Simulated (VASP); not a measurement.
# HfB2 (P1) in VASP: a series of runs

The runs below take HfB2 through single point, with r2SCAN.

Program: VASP 6.6.1. These are calculated values, not measurements. Logs are shortened: lines on timing, memory, paths and dates and some standing lists are left out, and cuts for length are marked.

### Step 1. The cell of the first run

The typed cell holds 3 atoms: a = 3.113 Å, b = 3.158 Å, c = 3.446 Å, α = 90.49°, β = 89.00°, γ = 119.11°.

### Step 2. Single point, r2SCAN

The input, POSCAR:

```
HfB2
1.0
    3.1132700000      0.0117400000      0.0271500000
   -1.5464600000      2.7531700000     -0.0135300000
    0.0300800000      0.0000600000      3.4456400000
Hf B
1 2
Direct
    0.0136900000      0.0382300000      0.0214300000
    0.3287948241      0.6857599101      0.4923560969
    0.6644900000      0.3069900000      0.4705400000
```

The input, INCAR.step1:

```
SYSTEM = HfB2
PREC = Accurate
ENCUT = 520
ISMEAR = -1
SIGMA = 0.1
LREAL = .FALSE.
LASPH = .TRUE.
NELM = 100
NBANDS = 15
GGA = PE
ALGO = Normal
EDIFF = 1E-4
LWAVE = .TRUE.
LCHARG = .FALSE.
```

The input, INCAR.step2:

```
SYSTEM = HfB2
PREC = Accurate
ENCUT = 520
EDIFF = 1E-6
ISMEAR = -1
SIGMA = 0.1
LREAL = .FALSE.
LASPH = .TRUE.
NELM = 100
ALGO = Normal
ISIF = 2
LWAVE = .FALSE.
LCHARG = .FALSE.
METAGGA = R2SCAN
LMIXTAU = .TRUE.
NBANDS = 15
ISTART = 1
```

The input, KPOINTS:

```
regular mesh
0
G
  7 7 6
  0 0 0
```

Potentials or basis: VASP PAW PBE potentials, release 64 (Hf_pv, B).

The run is started by

```bash
$ cat potpaw_PBE.64/Hf_pv/POTCAR potpaw_PBE.64/B/POTCAR > POTCAR
$ cp INCAR.step1 INCAR
$ mpirun -np 1 vasp_std > vasp.out
$ cp INCAR.step2 INCAR
$ mpirun -np 1 vasp_std > vasp.out
```

OUTCAR:

```text
SYSTEM = HfB2
   PREC = Accurate
   ENCUT = 520
   EDIFF = 1E-6
   ISMEAR = -1
   LREAL = .FALSE.
   LASPH = .TRUE.
   NELM = 100
   ISIF = 2
   METAGGA = R2SCAN
   ISTART = 1

 ion  position               nearest neighbor table
   1  0.014  0.038  0.021-   3 2.26   3 2.37   2 2.41   2 2.45   2 2.45   3 2.54   2 2.55   3 2.55
                             2 2.55   3 2.58   2 2.63   3 2.77
   2  0.329  0.686  0.492-   3 1.72   3 1.82   3 1.93   1 2.41   1 2.45   1 2.45   1 2.55   1 2.55
                             1 2.63
   3  0.664  0.307  0.471-   2 1.72   2 1.82   2 1.93   1 2.26   1 2.37   1 2.54   1 2.55   1 2.58
                             1 2.77

  LATTYP: Found a triclinic cell.
 ALAT       =     3.1134105163
 B/A-ratio  =     1.7365181801
 C/A-ratio  =     1.5120429718
 COS(alpha) =     0.0000717921
 COS(beta)  =     0.3478218861
 COS(gamma) =     0.8599911749

  Lattice vectors:

 A1 = (  -3.1132700000,  -0.0117400000,  -0.0271500000)
 A2 = (  -4.6597300000,   2.7414300000,  -0.0406800000)
 A3 = (  -1.5968900000,  -2.7649700000,  -3.4592600000)

Analysis of symmetry for initial positions (statically):
=====================================================================
 Subroutine PRICEL returns:
 Original cell was already a primitive cell.

 Routine SETGRP: Setting up the symmetry group for a
 triclinic supercell.

 Subroutine GETGRP returns: Found  1 space group operations
 (whereof  1 operations were pure point group operations)
 out of a pool of  2 trial point group operations.

The static configuration has the point symmetry C_1 .

Analysis of symmetry for dynamics (positions and initial velocities):
=====================================================================
 Subroutine PRICEL returns:
 Original cell was already a primitive cell.

 Routine SETGRP: Setting up the symmetry group for a
 triclinic supercell.

 Subroutine GETGRP returns: Found  1 space group operations
 (whereof  1 operations were pure point group operations)
 out of a pool of  2 trial point group operations.

The dynamic configuration has the point symmetry C_1 .

 Subroutine INISYM returns: Found  1 space group operations
 (whereof  1 operations are pure point group operations),
 and found     1 'primitive' translations

----------------------------------------------------------------------------------------

                                     Primitive cell

  volume of cell :      29.5941

  direct lattice vectors                    reciprocal lattice vectors
     3.113270000  0.011740000  0.027150000     0.320551185  0.180040347 -0.002801506
    -1.546460000  2.753170000 -0.013530000    -0.001366831  0.362449949  0.000005621
     0.030080000  0.000060000  3.445640000    -0.002531158  0.000004601  0.290243942

  length of vectors
     3.113410516  3.157794585  3.445771295     0.367662123  0.362452526  0.290254979

  position of ions in fractional coordinates (direct lattice)
     0.013690000  0.038230000  0.021430000
     0.328794824  0.685759910  0.492356097
     0.664490000  0.306990000  0.470540000

  ion indices of the primitive-cell ions
   primitive index   ion index
                 1           1
                 2           2
                 3           3

----------------------------------------------------------------------------------------

 KPOINTS: regular mesh

Automatic generation of k-mesh.
 Grid dimensions read from file:
 generate k-points for:    7    7    6

 Generating k-lattice:

  Cartesian coordinates                     Fractional coordinates (reciprocal lattice)
     0.045793026  0.025720050 -0.000400215     0.142857143 -0.000000000  0.000000000
    -0.000195262  0.051778564  0.000000803    -0.000000000  0.142857143 -0.000000000
    -0.000421860  0.000000767  0.048373990     0.000000000 -0.000000000  0.166666667

  Length of vectors
     0.052523160  0.051778932  0.048375830

  Shift w.r.t. Gamma in fractional coordinates (k-lattice)
     0.000000000  0.000000000  0.000000000

 Subroutine IBZKPT returns following result:
 ===========================================

 Found    148 irreducible k-points:

 Following reciprocal coordinates:
            Coordinates               Weight
  0.000000  0.000000  0.000000      1.000000
  0.142857  0.000000  0.000000      2.000000
  0.285714 -0.000000  0.000000      2.000000
  0.428571 -0.000000  0.000000      2.000000
 -0.000000  0.142857 -0.000000      2.000000
  0.142857  0.142857 -0.000000      2.000000
[... 16 lines left out ...]
 -0.428571  0.428571 -0.000000      2.000000
 -0.285714  0.428571 -0.000000      2.000000
 [... further k-points ...]
   k-points           NKPTS =    148   k-points in BZ     NKDIM =    148   number of bands    NBANDS=     15
   number of dos      NEDOS =    301   number of ions     NIONS =      3
   total plane-waves  NPLWV =  16128
   dimension x,y,z NGX =    24 NGY =   24 NGZ =   28
   dimension x,y,z NGXF=    48 NGYF=   48 NGZF=   56
   ions per type =               1   2
   NGX,Y,Z   is equivalent  to a cutoff of  12.82, 12.64, 13.51 a.u.
   NGXF,Y,Z  is equivalent  to a cutoff of  25.63, 25.27, 27.02 a.u.
 SYSTEM =  HfB2
   PREC   = accura    normal or accurate (medium, high low for compatibility)
   ISTART =      1    job   : 0-new  1-cont  2-samecut
   ICHARG =      0    charge: 1-file 2-atom 10-const
   ISPIN  =      1    spin polarized calculation?
   LNONCOLLINEAR =      F non collinear calculations
   LSORBIT =      F    spin-orbit coupling
   LASPH  =      T    aspherical Exc in radial PAW
   ENCUT  =  520.0 eV  38.22 Ry    6.18 a.u.   5.79  5.87  6.41*2*pi/ulx,y,z
   NELM   =    100;   NELMIN=  2; NELMDL=  0     # of ELM steps
   EDIFF  = 0.1E-05   stopping-criterion for ELM
   LREAL  =      F    real-space projection
   EDIFFG = 0.1E-04   stopping-criterion for IOM
   NSW    =      0    number of steps for IOM
   IBRION =     -1    ionic relax: 0-MD 1-quasi-New 2-CG
   NFREE  =      0    steps in history (QN), initial steepest desc. (CG)
   ISIF   =      2    stress and relaxation
   ISYM   =      2    0-nonsym 1-usesym 2-fastsym
   POTIM  = 0.5000    time-step for ionic-motion
   TEBEG  =    0.0;   TEEND  =   0.0 temperature during run
   PSTRESS=    0.0 pullay stress
   NELECT =      16.0000    total number of electrons
   NUPDOWN=      -1.0000    fix difference up-down
   EMIN   =  10.00;   EMAX   =-10.00  energy-range for DOS
   EFERMI =   0.00;   METHOD = LEGACY
   ISMEAR =    -1;   SIGMA  =   0.10  broadening in eV -4-tet -1-fermi 0-gaus
   EFERMI_NEDOS =   21; number of points for ismear=-14 and -15
   IALGO  =     38    algorithm
   IMIX   =      4    mixing-type and parameters
     AMIX     =   0.40;   BMIX     =  1.00
     AMIX_MAG =   1.60;   BMIX_MAG =  1.00
  volume/ion in A,a.u.               =       9.86        66.57
  Fermi-wavevector in a.u.,A,eV,Ry     =   1.333664  2.520259 24.200119  1.778659
  Thomas-Fermi vector in A             =   2.462505
   LORBIT       =      0    0 simple, 1 ext, 2 COOP (PROOUT), +10 PAW based schemes
   METAGGA = R2SCAN    functional components
   LHFCALC =     F    Hartree Fock is set to
   AEXX    =    0.0000 exact exchange contribution
   IVDW    =     0    specifies the selected vdW correction
   LEPSILON=     F    determine dielectric tensor
   LRPA    =     F    only Hartree local field effects (RPA)
 non-spin polarized calculation
  energy-cutoff  :      520.00
  volume of cell :       29.59
 maximum number of plane-waves:       811
   NGX = 11   NGY = 11   NGZ = 13

 number of electron      16.0000000 magnetization

 Free energy of the ion-electron system (eV)
  ---------------------------------------------------
  ext. energy  EPLUGINS =         0.00000000
  ---------------------------------------------------
  free energy    TOTEN  =       -62.65006657 eV

  energy without entropy =      -62.64061728  energy(sigma->0) =      -62.64534193

 E-fermi :   7.5483     XC(G=0): -13.5536

 val. band max:        7.4515436996   @ k =   0.0000   0.1429   0.3333
 cond. band min:       7.5774917583   @ k =  -0.1429  -0.1429   0.1667
 fundamental gap:      0.1259480587
 Fermi energy:         7.5483180955

 k-point     1 :       0.0000    0.0000    0.0000
  band No.  band energies     occupation
      1     -24.0821      2.00000
      2     -23.5891      2.00000
      3     -23.5750      2.00000
      4      -6.9344      2.00000
      5       3.7316      2.00000
      6       3.9123      2.00000
      7       5.2336      2.00000
      8       5.7007      2.00000
      9      10.8195      0.00000
     10      11.3746      0.00000
     11      11.9032      0.00000
     12      12.6284      0.00000
     13      13.3878      0.00000
     14      13.5623      0.00000
     15      14.5059      0.00000

 k-point     2 :       0.1429    0.0000    0.0000
  band No.  band energies     occupation
      1     -24.0565      2.00000
      2     -23.7338      2.00000
      3     -23.6229      2.00000
      4      -6.4756      2.00000
      5       3.0185      2.00000
      6       3.9167      2.00000
      7       4.7646      2.00000
      8       5.6310      2.00000
      9       9.9956      0.00000
     10      11.2434      0.00000
     11      11.9981      0.00000
     12      12.6683      0.00000
     13      13.3924      0.00000
     14      14.7040      0.00000
     15      15.3492      0.00000

 k-point     3 :       0.2857   -0.0000    0.0000
  band No.  band energies     occupation
      1     -24.0786      2.00000
      2     -23.9934      2.00000
      3     -23.6989      2.00000
      4      -5.2276      2.00000
      5       0.9750      2.00000
      6       3.6660      2.00000
      7       4.2781      2.00000
      8       5.5794      2.00000
      9       9.9362      0.00000
     10      10.5873      0.00000
     11      11.7102      0.00000
     12      12.2973      0.00000
     13      13.9247      0.00000
     14      16.6868      0.00000
     15      17.7463      0.00000
[... 343 lines left out ...]
 k-point    23 :      -0.4286    0.4286   -0.0000
  band No.  band energies     occupation
      1     -24.3614      2.00000
      2     -23.9422      2.00000
      3     -23.7613      2.00000
      4      -3.3030      2.00000
      5      -1.0677      2.00000
      6       3.1903      2.00000
      7       3.3479      2.00000
      8       4.8190      2.00000
      9      10.1854      0.00000
     10      11.3767      0.00000
     11      12.4032      0.00000
     12      13.4434      0.00000
     13      14.0635      0.00000
     14      16.4698      0.00000
     15      19.3281      0.00000

 k-point    24 :      -0.2857    0.4286   -0.0000
  band No.  band energies     occupation
      1     -24.2220      2.00000
      2     -23.9574      2.00000
      3     -23.8116      2.00000
      4      -4.0653      2.00000
      5       0.2177      2.00000
      6       2.1380      2.00000
      7       3.6882      2.00000
      8       6.5162      1.99993
      9       8.4704      0.00020
     10       9.6993      0.00000
     11      13.5943      0.00000
     12      14.3570      0.00000
     13      14.7670      0.00000
     14      16.9422      0.00000
     15      18.3577      0.00000

 [... further k-points ...]
[... 5 lines left out ...]
  --------------------------------------------------------------------------------------
  -------------------------------------------------------------------------------------
  Total        2.1120128     -0.8176443      1.5031924     -0.7988637      0.7486368     -1.1832812
  in kB      114.3408853    -44.2659118     81.3803526    -43.2491624     40.5299625    -64.0608906
  external PRESSURE =      50.4851087 kB  Pullay stress =       0.0000000 kB

 VOLUME and BASIS-vectors are now :
 -----------------------------------------------------------------------------
  energy-cutoff  :      520.00
  volume of cell :       29.59
      direct lattice vectors                 reciprocal lattice vectors
     3.113270000  0.011740000  0.027150000     0.320551185  0.180040347 -0.002801506
    -1.546460000  2.753170000 -0.013530000    -0.001366831  0.362449949  0.000005621
     0.030080000  0.000060000  3.445640000    -0.002531158  0.000004601  0.290243942

 POSITION                                       TOTAL-FORCE (eV/Angst)
 -----------------------------------------------------------------------------------
     -0.01586      0.10542      0.07369         0.498345     -1.563236     -2.385282
     -0.02206      1.89190      1.69613         0.623732     -0.878769      0.699926
      1.60814      0.85303      1.63520        -1.122076      2.442005      1.685357
 -----------------------------------------------------------------------------------
    total drift:                               -0.000102     -0.000344     -0.000770

  FREE ENERGIE OF THE ION-ELECTRON SYSTEM (eV)
  ---------------------------------------------------
  free  energy   TOTEN  =       -62.6500665742 eV

  energy  without entropy=      -62.6406172815  energy(sigma->0) =      -62.64534193
```

Wall time 3.2 min (1 thread of AMD EPYC 7R13 (Zen 3), shared host); peak memory 0.17 GiB.

Results:

| Property | Result |
| --- | --- |
| Free energy | -62.6501 eV |
| Pressure | 5.0 GPa |
| Largest force | 3.172 eV/Å |
| Band gap on the k mesh | zero (bands 8 and 9 overlap by 0.54 eV) |

Forces in eV/Å, atoms in the order of the input:
```
Hf   0.498 -1.563 -2.385
B    0.624 -0.879  0.700
B   -1.122  2.442  1.685
```

Stress tensor (GPa, compression positive):
```
11.43 -4.32 -6.41
-4.32 -4.43  4.05
-6.41  4.05  8.14
```

Caveat: the stress differs along the axes, from -4 to 11 GPa; the PAW data sets were made with another functional, which shifts forces and pressure a little; spin-orbit coupling is left out, which moves the levels of the heavy elements.

### Step 3. Single point, r2SCAN

This run uses another cell than the first one, of 9.91 Å³/atom.

The input, POSCAR:

```
HfB2
1.0
    3.1184501593      0.0117595341      0.0271951748
   -1.5490331495      2.7577509901     -0.0135525125
    0.0301300500      0.0000600998      3.4513731886
Hf B
1 2
Direct
    0.0136900000      0.0382300000      0.0214300000
    0.3287500000      0.6857600000      0.4970000000
    0.6644900000      0.3069900000      0.4705400000
```

The input, INCAR.step1:

```
SYSTEM = HfB2
  PREC = Accurate
  ENCUT = 520
  ISMEAR = -1
  SIGMA = 0.1
  LREAL = .False.
  LASPH = .True.
  NELM = 100
  NBANDS = 15
  GGA = PE
  ALGO = Normal
  EDIFF = 1E-4
  LWAVE = .True.
  LCHARG = .False.
```

The input, INCAR.step2:

```
SYSTEM = HfB2
  PREC = Accurate
  ENCUT = 520
  EDIFF = 1E-6
  ISMEAR = -1
  SIGMA = 0.1
  LREAL = .False.
  LASPH = .True.
  NELM = 100
  ALGO = Normal
  ISIF = 2
  LWAVE = .False.
  LCHARG = .False.
  METAGGA = R2SCAN
  LMIXTAU = .True.
  NBANDS = 15
  ISTART = 1
```

The input, KPOINTS:

```
Automatic mesh
0
Gamma
  7 7 6
  0 0 0
```

Potentials or basis: VASP PAW PBE potentials, release 64 (Hf_pv, B).

The run is started by

```bash
$ cat potpaw_PBE.64/Hf_pv/POTCAR potpaw_PBE.64/B/POTCAR > POTCAR
$ cp INCAR.step1 INCAR
$ mpirun -np 1 vasp_std > vasp.out
$ cp INCAR.step2 INCAR
$ mpirun -np 1 vasp_std > vasp.out
```

It took 3.2 min on 1 thread of AMD EPYC 7R13 (Zen 3), shared host; peak memory 0.16 GiB.

It converged, with:

```
Free energy            : -62.6640 eV
Pressure               : 3.5 GPa
Largest force          : 3.140 eV/Å
Band gap on the k mesh : zero (bands 8 and 9 overlap by 0.56 eV)
```

Forces on the atoms (eV/Å):
```
Hf   0.487 -1.543 -2.218
B    0.621 -0.868  0.539
B   -1.108  2.411  1.679
```

Stress tensor (GPa, compression positive):
```
 9.83 -4.32 -6.35
-4.32 -5.93  3.84
-6.35  3.84  6.63
```

Levels at points of the mesh, in eV from the Fermi level:
| k point | band 6 | band 7 | band 8 | band 9 | band 10 | band 11 |
| --- | --- | --- | --- | --- | --- | --- |
| (0.00, 0.00, 0.00) | -3.59 | -2.31 | -1.90 | 3.29 | 3.81 | 4.33 |
| (0.00, 0.00, 0.50) | -2.38 | -0.80 | 0.16 | 0.76 | 1.41 | 1.80 |

Caveat: the stress differs along the axes, from -6 to 10 GPa; the PAW data sets were made with another functional, which shifts forces and pressure a little; spin-orbit coupling is left out, which moves the levels of the heavy elements.

The gap in the log of VASP goes by the Fermi energy; the results here count the filled bands.